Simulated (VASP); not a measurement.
# Te2Mo (P6_3/mmc) in VASP: single point with PBE

Aim: the single point of Te2Mo with PBE.

All numbers are computed with VASP 6.6.1; they aren't measurements. Logs are shortened: lines on timing, memory, paths and dates and some standing lists are left out, and cuts for length are marked.

**1. The cell of the first run**

Symmetry: P6_3/mmc, No. 194, hexagonal system. The conventional cell has a = 3.557 Å, b = 3.557 Å, c = 15.281 Å, α = 90.00°, β = 90.00°, γ = 120.00°. Within 3.7 Å of Te (site symmetry 3m) lie 3 Mo at 2.74 Å and 7 Te at 3.56 to 3.62 Å. Within 3.6 Å of Mo (site symmetry -6m2) lie 6 Te at 2.74 Å and 6 Mo at 3.56 Å.

**2. Single point, PBE**

Contents of INCAR:

```
PREC = Accurate
ENCUT = 520
EDIFF = 1E-6
ISMEAR = 0
SIGMA = 0.02
LREAL = False
LASPH = True
NELM = 80
ALGO = Normal
ISIF = 2
LWAVE = False
LCHARG = False
GGA = PE
NBANDS = 35
```

Contents of KPOINTS:

```
regular mesh
0
Gamma
  12 12 2
```

Contents of POSCAR:

```
Te2Mo
1.0
    3.5568542365      0.0000000000      0.0000000000
   -1.7784271182      3.0803261263      0.0000000000
    0.0000000000      0.0000000000     15.2808580742
Te Mo
4 2
Direct
    0.3333333333      0.6666666667      0.6317033944
    0.6666666667      0.3333333333      0.1317033944
    0.6666666667      0.3333333333      0.3682966056
    0.3333333333      0.6666666667      0.8682966056
    0.3333333333      0.6666666667      0.2500000000
    0.6666666667      0.3333333333      0.7500000000
```

Potentials or basis: VASP PAW PBE potentials, release 64 (Te, Mo_sv).

On the command line:

```sh
cat potpaw_PBE.64/Te/POTCAR potpaw_PBE.64/Mo_sv/POTCAR > POTCAR
mpirun -np 1 vasp_std > vasp.out
```

OUTCAR:

```text
PREC = Accurate
   ENCUT = 520
   EDIFF = 1E-6
   ISMEAR = 0
   LREAL = False
   LASPH = True
   NELM = 80
   ISIF = 2
   GGA = PE

 ion  position               nearest neighbor table
   1  0.333  0.667  0.632-   6 2.74   6 2.74   6 2.74   4 3.62
   2  0.667  0.333  0.132-   5 2.74   5 2.74   5 2.74   3 3.62
   3  0.667  0.333  0.368-   5 2.74   5 2.74   5 2.74   2 3.62
   4  0.333  0.667  0.868-   6 2.74   6 2.74   6 2.74   1 3.62
   5  0.333  0.667  0.250-   2 2.74   3 2.74   2 2.74   3 2.74   2 2.74   3 2.74
   6  0.667  0.333  0.750-   1 2.74   4 2.74   1 2.74   4 2.74   1 2.74   4 2.74

  LATTYP: Found a hexagonal cell.
 ALAT       =     3.5568542365
 C/A-ratio  =     4.2961721392

  Lattice vectors:

 A1 = (   3.5568542365,   0.0000000000,   0.0000000000)
 A2 = (  -1.7784271182,   3.0803261263,   0.0000000000)
 A3 = (   0.0000000000,   0.0000000000,  15.2808580742)

Analysis of symmetry for initial positions (statically):
=====================================================================
 Subroutine PRICEL returns:
 Original cell was already a primitive cell.

 Routine SETGRP: Setting up the symmetry group for a
 hexagonal supercell.

 Subroutine GETGRP returns: Found 24 space group operations
 (whereof 12 operations were pure point group operations)
 out of a pool of 24 trial point group operations.

The static configuration has the point symmetry D_3d.
 The point group associated with its full space group is D_6h.

Analysis of symmetry for dynamics (positions and initial velocities):
=====================================================================
 Subroutine PRICEL returns:
 Original cell was already a primitive cell.

 Routine SETGRP: Setting up the symmetry group for a
 hexagonal supercell.

 Subroutine GETGRP returns: Found 24 space group operations
 (whereof 12 operations were pure point group operations)
 out of a pool of 24 trial point group operations.

The dynamic configuration has the point symmetry D_3d.
 The point group associated with its full space group is D_6h.

 Subroutine INISYM returns: Found 24 space group operations
 (whereof 12 operations are pure point group operations),
 and found     1 'primitive' translations

----------------------------------------------------------------------------------------

                                     Primitive cell

  volume of cell :     167.4212

  direct lattice vectors                    reciprocal lattice vectors
     3.556854236  0.000000000  0.000000000     0.281147310  0.162320475  0.000000000
    -1.778427118  3.080326126  0.000000000     0.000000000  0.324640950  0.000000000
     0.000000000  0.000000000 15.280858074     0.000000000  0.000000000  0.065441351

  length of vectors
     3.556854236  3.556854236 15.280858074     0.324640950  0.324640950  0.065441351

  position of ions in fractional coordinates (direct lattice)
     0.333333333  0.666666667  0.631703394
     0.666666667  0.333333333  0.131703394
     0.666666667  0.333333333  0.368296606
     0.333333333  0.666666667  0.868296606
     0.333333333  0.666666667  0.250000000
     0.666666667  0.333333333  0.750000000

  ion indices of the primitive-cell ions
   primitive index   ion index
                 1           1
                 2           2
                 3           3
                 4           4
                 5           5
                 6           6

----------------------------------------------------------------------------------------

 KPOINTS: regular mesh

Automatic generation of k-mesh.
 Grid dimensions read from file:
 generate k-points for:   12   12    2

 Generating k-lattice:

  Cartesian coordinates                     Fractional coordinates (reciprocal lattice)
     0.023428942  0.013526706  0.000000000     0.083333333  0.000000000  0.000000000
     0.000000000  0.027053413  0.000000000     0.000000000  0.083333333  0.000000000
     0.000000000  0.000000000  0.032720676     0.000000000  0.000000000  0.500000000

  Length of vectors
     0.027053413  0.027053413  0.032720676

  Shift w.r.t. Gamma in fractional coordinates (k-lattice)
     0.000000000  0.000000000  0.000000000

 Subroutine IBZKPT returns following result:
 ===========================================

 Found     38 irreducible k-points:

 Following reciprocal coordinates:
            Coordinates               Weight
  0.000000  0.000000  0.000000      1.000000
  0.083333  0.000000  0.000000      6.000000
  0.166667  0.000000  0.000000      6.000000
  0.250000  0.000000  0.000000      6.000000
  0.333333  0.000000  0.000000      6.000000
  0.416667 -0.000000  0.000000      6.000000
[... 16 lines left out ...]
  0.250000  0.000000  0.500000      6.000000
  0.333333  0.000000  0.500000      6.000000
 [... further k-points ...]
   k-points           NKPTS =     38   k-points in BZ     NKDIM =     38   number of bands    NBANDS=     35
   number of dos      NEDOS =    301   number of ions     NIONS =      6
   total plane-waves  NPLWV =  94080
   dimension x,y,z NGX =    28 NGY =   28 NGZ =  120
   dimension x,y,z NGXF=    56 NGYF=   56 NGZF=  240
   ions per type =               4   2
   NGX,Y,Z   is equivalent  to a cutoff of  13.09, 13.09, 13.06 a.u.
   NGXF,Y,Z  is equivalent  to a cutoff of  26.17, 26.17, 26.11 a.u.
 SYSTEM =  unknown system
   PREC   = accura    normal or accurate (medium, high low for compatibility)
   ISTART =      0    job   : 0-new  1-cont  2-samecut
   ICHARG =      2    charge: 1-file 2-atom 10-const
   ISPIN  =      1    spin polarized calculation?
   LNONCOLLINEAR =      F non collinear calculations
   LSORBIT =      F    spin-orbit coupling
   LASPH  =      T    aspherical Exc in radial PAW
   ENCUT  =  520.0 eV  38.22 Ry    6.18 a.u.   6.61  6.61 28.41*2*pi/ulx,y,z
   NELM   =     80;   NELMIN=  2; NELMDL= -5     # of ELM steps
   EDIFF  = 0.1E-05   stopping-criterion for ELM
   LREAL  =      F    real-space projection
   EDIFFG = 0.1E-04   stopping-criterion for IOM
   NSW    =      0    number of steps for IOM
   IBRION =     -1    ionic relax: 0-MD 1-quasi-New 2-CG
   NFREE  =      0    steps in history (QN), initial steepest desc. (CG)
   ISIF   =      2    stress and relaxation
   ISYM   =      2    0-nonsym 1-usesym 2-fastsym
   POTIM  = 0.5000    time-step for ionic-motion
   TEBEG  =    0.0;   TEEND  =   0.0 temperature during run
   PSTRESS=    0.0 pullay stress
   NELECT =      52.0000    total number of electrons
   NUPDOWN=      -1.0000    fix difference up-down
   EMIN   =  10.00;   EMAX   =-10.00  energy-range for DOS
   EFERMI =   0.00;   METHOD = LEGACY
   ISMEAR =     0;   SIGMA  =   0.02  broadening in eV -4-tet -1-fermi 0-gaus
   EFERMI_NEDOS =   21; number of points for ismear=-14 and -15
   IALGO  =     38    algorithm
   IMIX   =      4    mixing-type and parameters
     AMIX     =   0.40;   BMIX     =  1.00
     AMIX_MAG =   1.60;   BMIX_MAG =  1.00
  volume/ion in A,a.u.               =      27.90       188.30
  Fermi-wavevector in a.u.,A,eV,Ry     =   1.108679  2.095099 16.723858  1.229169
  Thomas-Fermi vector in A             =   2.245209
   LORBIT       =      0    0 simple, 1 ext, 2 COOP (PROOUT), +10 PAW based schemes
   GGA     = PE    functional components
   LHFCALC =     F    Hartree Fock is set to
   AEXX    =    0.0000 exact exchange contribution
   IVDW    =     0    specifies the selected vdW correction
   LEPSILON=     F    determine dielectric tensor
   LRPA    =     F    only Hartree local field effects (RPA)
 non-spin polarized calculation
 Gauss-broadening in eV      SIGMA  =   0.02
  energy-cutoff  :      520.00
  volume of cell :      167.42
 maximum number of plane-waves:      4569
 NGX is ok and might be reduce to    28

 number of electron      52.0000000 magnetization

 Free energy of the ion-electron system (eV)
  ---------------------------------------------------
  ext. energy  EPLUGINS =         0.00000000
  ---------------------------------------------------
  free energy    TOTEN  =       -36.07537417 eV

  energy without entropy =      -36.07537417  energy(sigma->0) =      -36.07537417

 E-fermi :   6.7508     XC(G=0):  -9.7502

 val. band max:        6.6692743899   @ k =   0.3333   0.3333   0.0000
 cond. band min:       7.6845498697   @ k =   0.2500   0.1667   0.0000
 fundamental gap:      1.0152754797
 Fermi energy:         6.7507616336

 k-point     1 :       0.0000    0.0000    0.0000
  band No.  band energies     occupation
      1     -54.0629      2.00000
      2     -54.0629      2.00000
      3     -28.2076      2.00000
      4     -28.2075      2.00000
      5     -28.1056      2.00000
      6     -28.1056      2.00000
[... 27 lines left out ...]
     34       9.9767      0.00000
     35      11.8066      0.00000

 k-point     2 :       0.0833    0.0000    0.0000
  band No.  band energies     occupation
      1     -54.0623      2.00000
      2     -54.0623      2.00000
      3     -28.2059      2.00000
      4     -28.2059      2.00000
      5     -28.1134      2.00000
      6     -28.1134      2.00000
[... 27 lines left out ...]
     34       9.7822      0.00000
     35      12.1475      0.00000

 k-point     3 :       0.1667    0.0000    0.0000
  band No.  band energies     occupation
      1     -54.0608      2.00000
      2     -54.0608      2.00000
      3     -28.2013      2.00000
      4     -28.2013      2.00000
      5     -28.1344      2.00000
      6     -28.1344      2.00000
[... 27 lines left out ...]
     34       9.9800      0.00000
     35      12.4274      0.00000

 k-point     4 :       0.2500    0.0000    0.0000
  band No.  band energies     occupation
      1     -54.0587      2.00000
      2     -54.0587      2.00000
      3     -28.1950      2.00000
      4     -28.1950      2.00000
      5     -28.1629      2.00000
      6     -28.1629      2.00000
[... 27 lines left out ...]
     34      10.1705      0.00000
     35      12.5112      0.00000

 k-point     5 :       0.3333    0.0000    0.0000
  band No.  band energies     occupation
      1     -54.0566      2.00000
      2     -54.0566      2.00000
      3     -28.1913      2.00000
      4     -28.1913      2.00000
      5     -28.1887      2.00000
      6     -28.1887      2.00000
[... 638 lines left out ...]
 k-point    22 :       0.1667    0.0000    0.5000
  band No.  band energies     occupation
      1     -54.0608      2.00000
      2     -54.0608      2.00000
      3     -28.2013      2.00000
      4     -28.2013      2.00000
      5     -28.1344      2.00000
      6     -28.1344      2.00000
[... 27 lines left out ...]
     34       9.9300      0.00000
     35      13.0192      0.00000

 k-point    23 :       0.2500    0.0000    0.5000
  band No.  band energies     occupation
      1     -54.0587      2.00000
      2     -54.0587      2.00000
      3     -28.1950      2.00000
      4     -28.1950      2.00000
      5     -28.1629      2.00000
      6     -28.1629      2.00000
[... 27 lines left out ...]
     34      10.0953      0.00000
     35      12.8821      0.00000

 k-point    24 :       0.3333    0.0000    0.5000
  band No.  band energies     occupation
      1     -54.0566      2.00000
      2     -54.0566      2.00000
      3     -28.1913      2.00000
      4     -28.1913      2.00000
      5     -28.1887      2.00000
      6     -28.1887      2.00000
[... 27 lines left out ...]
     34      10.1985      0.00000
     35      12.0971      0.00000

 [... further k-points ...]
[... 5 lines left out ...]
  --------------------------------------------------------------------------------------
  -------------------------------------------------------------------------------------
  Total       -0.0069142     -0.0069142      0.1205044     -0.0000000     -0.0000000      0.0000000
  in kB       -0.0661671     -0.0661671      1.1531954     -0.0000000     -0.0000000      0.0000000
  external PRESSURE =       0.3402871 kB  Pullay stress =       0.0000000 kB

 VOLUME and BASIS-vectors are now :
 -----------------------------------------------------------------------------
  energy-cutoff  :      520.00
  volume of cell :      167.42
      direct lattice vectors                 reciprocal lattice vectors
     3.556854236  0.000000000  0.000000000     0.281147310  0.162320475  0.000000000
    -1.778427118  3.080326126  0.000000000     0.000000000  0.324640950  0.000000000
     0.000000000  0.000000000 15.280858074     0.000000000  0.000000000  0.065441351

 POSITION                                       TOTAL-FORCE (eV/Angst)
 -----------------------------------------------------------------------------------
     -0.00000      2.05355      9.65297        -0.000000      0.000000     -0.016561
      1.77843      1.02678      2.01254         0.000000      0.000000     -0.016561
      1.77843      1.02678      5.62789         0.000000      0.000000      0.016561
     -0.00000      2.05355     13.26832         0.000000      0.000000      0.016561
     -0.00000      2.05355      3.82021        -0.000000      0.000000      0.000000
      1.77843      1.02678     11.46064        -0.000000     -0.000000      0.000000
 -----------------------------------------------------------------------------------
    total drift:                               -0.000000      0.000000     -0.000000

  FREE ENERGIE OF THE ION-ELECTRON SYSTEM (eV)
  ---------------------------------------------------
  free  energy   TOTEN  =       -36.0753741724 eV

  energy  without entropy=      -36.0753741724  energy(sigma->0) =      -36.07537417
```

It took 4.3 min on 1 thread of AMD EPYC 7R43 (Zen 3), shared host; peak memory 0.38 GiB.

Results:

```yaml
Free_energy: -36.0754 eV
Pressure: 0.0 GPa
Largest_force: 0.017 eV/Å
Band_gap_on_the_k_mesh: 1.02 eV (least direct gap 1.03 eV)
```

Forces in eV/Å, atoms in the order of the input:
```
Te   0.000  0.000 -0.017
Te   0.000  0.000 -0.017
Te   0.000  0.000  0.017
Te   0.000  0.000  0.017
Mo   0.000  0.000  0.000
Mo   0.000  0.000  0.000
```

Caveat: spin-orbit coupling is left out, which moves the levels of the heavy elements; this functional lacks dispersion, which binds layers or chains, so the pressure and a relaxed spacing across them are unreliable. A k mesh can miss the band edges.
